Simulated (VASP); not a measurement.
# Ga3Sb (P1) in VASP: notebook

Runs on Ga3Sb. Level: PBE. Tasks: equation of state.

Everything below comes from runs of VASP 6.6.1. Logs are shortened: lines on timing, memory, paths and dates and some standing lists are left out, and cuts for length are marked.

## Step 1: The cell of the first run

The typed cell holds 8 atoms: a = 4.025 Å, b = 5.017 Å, c = 8.534 Å, α = 90.89°, β = 91.63°, γ = 93.30°.

## Step 2: Equation of state, PBE, 21.50 Å³/atom (21.50 Å³/atom)

Input file INCAR:

```
  PREC = Accurate
  ENCUT = 520
  EDIFF = 1E-6
  ISMEAR = 0
  SIGMA = 0.1
  LREAL = False
  LASPH = True
  NELM = 100
  ALGO = Normal
  ISIF = 4
  LWAVE = False
  LCHARG = False
  GGA = PE
  IBRION = 2
  NSW = 30
  EDIFFG = -0.02
  KPAR = 8
```

Input file KPOINTS:

```
regular mesh
0
Gamma
  8 6 4
```

Input file POSCAR:

```
Ga3Sb
1.0
    4.0254996359      0.0000000000      0.0000000000
   -0.2884920007      5.0091457375      0.0000000000
   -0.2425359722     -0.1471850084      8.5295854025
Ga Sb
6 2
Direct
    0.0212400000      0.5102420000      0.2541380000
    0.0235190000      0.5118890000      0.7530760000
    0.4988770000      0.4855990000      0.0067220000
    0.5001400000      0.4861140000      0.5057890000
    0.0000490000      0.9116550000      0.0025900000
    0.0007100000      0.9141410000      0.5029940000
    0.5104840000      0.0573090000      0.2527900000
    0.5123140000      0.0602690000      0.7532670000
```

Potentials or basis: VASP PAW PBE potentials, release 64 (Ga_d, Sb).

Command:

```console
$ cat potpaw_PBE.64/Ga_d/POTCAR potpaw_PBE.64/Sb/POTCAR > POTCAR
$ mpirun -np 8 vasp_std > vasp.out
```

OUTCAR:

```text
PREC = Accurate
   ENCUT = 520
   EDIFF = 1E-6
   ISMEAR = 0
   LREAL = False
   LASPH = True
   NELM = 100
   ISIF = 4
   GGA = PE
   IBRION = 2
   NSW = 30
   EDIFFG = -0.02

 ion  position               nearest neighbor table
   1  0.021  0.510  0.254-   4 2.85   3 2.90   6 2.92   7 2.98   7 3.09   7 3.29
   2  0.024  0.512  0.753-   3 2.86   4 2.90   5 2.91   8 2.97   8 3.09   8 3.29
   3  0.499  0.486  0.007-   5 2.86   2 2.86   1 2.90   8 3.02   7 3.03
   4  0.500  0.486  0.506-   1 2.85   6 2.86   2 2.90   7 3.03   8 3.03
   5  0.000  0.912  0.003-   3 2.86   2 2.91   7 2.97   8 2.99   7 3.06   8 3.08
   6  0.001  0.914  0.503-   4 2.86   1 2.92   8 2.98   7 2.99   8 3.05   7 3.07
   7  0.510  0.057  0.253-   5 2.97   1 2.98   6 2.99   4 3.03   3 3.03   5 3.06   6 3.07   1 3.09
                             1 3.29
   8  0.512  0.060  0.753-   2 2.97   6 2.98   5 2.99   3 3.02   4 3.03   6 3.05   5 3.08   2 3.09
                             2 3.29

  LATTYP: Found a triclinic cell.
 ALAT       =     4.0254996359
 B/A-ratio  =     1.6422194327
 C/A-ratio  =     2.1200603614
 COS(alpha) =     0.0054774375
 COS(beta)  =     0.0284189575
 COS(gamma) =     0.6525718267

  Lattice vectors:

 A1 = (   4.0254996359,   0.0000000000,   0.0000000000)
 A2 = (   4.3139916366,  -5.0091457375,   0.0000000000)
 A3 = (   0.2425359722,   0.1471850084,  -8.5295854025)

Analysis of symmetry for initial positions (statically):
=====================================================================
 Subroutine PRICEL returns:
 Original cell was already a primitive cell.

 Routine SETGRP: Setting up the symmetry group for a
 triclinic supercell.

 Subroutine GETGRP returns: Found  1 space group operations
 (whereof  1 operations were pure point group operations)
 out of a pool of  2 trial point group operations.

The static configuration has the point symmetry C_1 .

Analysis of symmetry for dynamics (positions and initial velocities):
=====================================================================
 Subroutine PRICEL returns:
 Original cell was already a primitive cell.

 Routine SETGRP: Setting up the symmetry group for a
 triclinic supercell.

 Subroutine GETGRP returns: Found  1 space group operations
 (whereof  1 operations were pure point group operations)
 out of a pool of  2 trial point group operations.

The dynamic configuration has the point symmetry C_1 .

[... 131 lines left out ...]
  volume/ion in A,a.u.               =      21.50       145.08
  Fermi-wavevector in a.u.,A,eV,Ry     =   1.309379  2.474367 23.326814  1.714472
  Thomas-Fermi vector in A             =   2.439981
   LORBIT       =      0    0 simple, 1 ext, 2 COOP (PROOUT), +10 PAW based schemes
   GGA     = PE    functional components
   LHFCALC =     F    Hartree Fock is set to
   AEXX    =    0.0000 exact exchange contribution
   IVDW    =     0    specifies the selected vdW correction
   LEPSILON=     F    determine dielectric tensor
   LRPA    =     F    only Hartree local field effects (RPA)
 conjugate gradient relaxation of ions
 non-spin polarized calculation
 Gauss-broadening in eV      SIGMA  =   0.10
  energy-cutoff  :      520.00
  volume of cell :      171.99
 maximum number of plane-waves:      4660
 NGX is ok and might be reduce to    30
   NGX = 15   NGY = 19   NGZ = 31

--------------------------------------- Ionic step        1  -------------------------------------------

 number of electron      88.0000017 magnetization

 Free energy of the ion-electron system (eV)
  ---------------------------------------------------
  ext. energy  EPLUGINS =         0.00000000
  ---------------------------------------------------
  free energy    TOTEN  =       -25.16800623 eV

  energy without entropy =      -25.14852681  energy(sigma->0) =      -25.15826652

------------------------ aborting loop because EDIFF is reached ----------------------------------------

  FORCE on cell =-STRESS in cart. coord.  units (eV):
  Direction    XX          YY          ZZ          XY          YZ          ZX
  --------------------------------------------------------------------------------------
  -------------------------------------------------------------------------------------
  Total        1.8963103      1.7598074      1.3127207      0.2078095      0.2107161      0.4384707
  in kB       17.6647954     16.3932223     12.2284537      1.9358182      1.9628945      4.0845086
  external PRESSURE =      15.4288238 kB  Pullay stress =       0.0000000 kB
[... 107 lines left out ...]
  FREE ENERGIE OF THE ION-ELECTRON SYSTEM (eV)
  ---------------------------------------------------
  free  energy   TOTEN  =       -25.1815861324 eV

  energy  without entropy=      -25.1630508414  energy(sigma->0) =      -25.17231849

[... ionic steps 4 to 9 ...]

--------------------------------------- Ionic step       10  -------------------------------------------

 number of electron      88.0000063 magnetization

------------------------ aborting loop because EDIFF is reached ----------------------------------------
[... 79 lines left out ...]
--------------------------------------- Ionic step       12  -------------------------------------------

 number of electron      88.0000064 magnetization

 Free energy of the ion-electron system (eV)
  ---------------------------------------------------
  ext. energy  EPLUGINS =         0.00000000
  ---------------------------------------------------
  free energy    TOTEN  =       -25.18528800 eV

  energy without entropy =      -25.16682112  energy(sigma->0) =      -25.17605456

 E-fermi :   6.1689     XC(G=0): -10.5851

 val. band max:        6.1615476074   @ k =   0.1250  -0.0000   0.5000
 cond. band min:       6.1732800181   @ k =   0.1250  -0.0000   0.5000
 fundamental gap:      0.0117324107
 Fermi energy:         6.1689286330

 k-point     1 :       0.0000    0.0000    0.0000
  band No.  band energies     occupation
      1      -8.8395      2.00000
      2      -8.8103      2.00000
      3      -8.7826      2.00000
      4      -8.7777      2.00000
      5      -8.7636      2.00000
      6      -8.7524      2.00000
[... 1309 lines left out ...]
     51      10.4210      0.00000
     52      10.9212      0.00000

 [... further k-points ...]

------------------------ aborting loop because EDIFF is reached ----------------------------------------

  FORCE on cell =-STRESS in cart. coord.  units (eV):
  Direction    XX          YY          ZZ          XY          YZ          ZX
  --------------------------------------------------------------------------------------
  -------------------------------------------------------------------------------------
  Total        1.7889936      1.7460384      1.7948703      0.0533477      0.0347344     -0.0456599
  in kB       16.6651026     16.2649593     16.7198463      0.4969526      0.3235627     -0.4253384
  external PRESSURE =      16.5499694 kB  Pullay stress =       0.0000000 kB
[... 23 lines left out ...]
  FREE ENERGIE OF THE ION-ELECTRON SYSTEM (eV)
  ---------------------------------------------------
  free  energy   TOTEN  =       -25.1852879984 eV

  energy  without entropy=      -25.1668211199  energy(sigma->0) =      -25.17605456

 reached required accuracy - stopping structural energy minimisation
```

CONTCAR:

```text
Ga3Sb
   1.00000000000000
     4.0647300333348371    0.0333557566128845    0.0600905059989224
    -0.2495268380627837    5.0097947380775647    0.0206159108761143
    -0.1186323388870479   -0.1066510462299154    8.4404514602743888
  Ga              Sb
     6     2
Direct
     0.0181105262120133    0.5072865206120356    0.2550539536873617
     0.0200564732855498    0.5088561289024562    0.7541636725428237
     0.5032997993050121    0.4883081164598333    0.0052877333054857
     0.5044860186798249    0.4888697743135012    0.5043228231850453
     0.9998610223623510    0.9099092991285094    0.0027142816281103
     0.0003173361639406    0.9122519849416705    0.5031203488887469
     0.5098060397409538    0.0595166049225552    0.2530904987480133
     0.5113957842503521    0.0622195707194329    0.7536126880144117

  0.00000000E+00  0.00000000E+00  0.00000000E+00
  0.00000000E+00  0.00000000E+00  0.00000000E+00
  0.00000000E+00  0.00000000E+00  0.00000000E+00
  0.00000000E+00  0.00000000E+00  0.00000000E+00
  0.00000000E+00  0.00000000E+00  0.00000000E+00
  0.00000000E+00  0.00000000E+00  0.00000000E+00
  0.00000000E+00  0.00000000E+00  0.00000000E+00
  0.00000000E+00  0.00000000E+00  0.00000000E+00
```

Run time: 7.6 min. Hardware: 8 MPI ranks of Intel Xeon 6975P-C (Granite Rapids), shared host; peak memory 0.78 GiB.

Results:

| Quantity | Value |
| --- | --- |
| Free energy | -25.1853 eV |
| Pressure | 1.7 GPa |
| Largest force | 0.018 eV/Å |
| Band gap on the k mesh | zero (bands 44 and 45 overlap by 2.55 eV) |

Caveat: spin-orbit coupling is left out, which moves the levels of the heavy elements.

## Step 3: Equation of state, PBE, 20.83 Å³/atom (20.83 Å³/atom)

INCAR is that of step 2.

KPOINTS is that of step 2.

Changes to POSCAR since step 2:

```diff
@@ -2,5 +2,5 @@
 1.0
-    4.0254996359      0.0000000000      0.0000000000
-   -0.2884920007      5.0091457375      0.0000000000
-   -0.2425359722     -0.1471850084      8.5295854025
+    3.9835642984      0.0000000000      0.0000000000
+   -0.2854866572      4.9569633412      0.0000000000
+   -0.2400093721     -0.1456517197      8.4407290928
 Ga Sb
```

Potentials or basis: VASP PAW PBE potentials, release 64 (Ga_d, Sb).

Command:

```console
$ cat potpaw_PBE.64/Ga_d/POTCAR potpaw_PBE.64/Sb/POTCAR > POTCAR
$ mpirun -np 8 vasp_std > vasp.out
```

Run time: 15 min. Hardware: 8 MPI ranks of Intel Xeon 6975P-C (Granite Rapids), shared host; peak memory 0.77 GiB.

Results (log left out):

```yaml
Free_energy: -25.1240 eV
Pressure: 3.2 GPa
Largest_force: 0.019 eV/Å
Band_gap_on_the_k_mesh: zero (bands 44 and 45 overlap by 2.75 eV)
```

Caveat: the cell stands under pressure; spin-orbit coupling is left out, which moves the levels of the heavy elements.
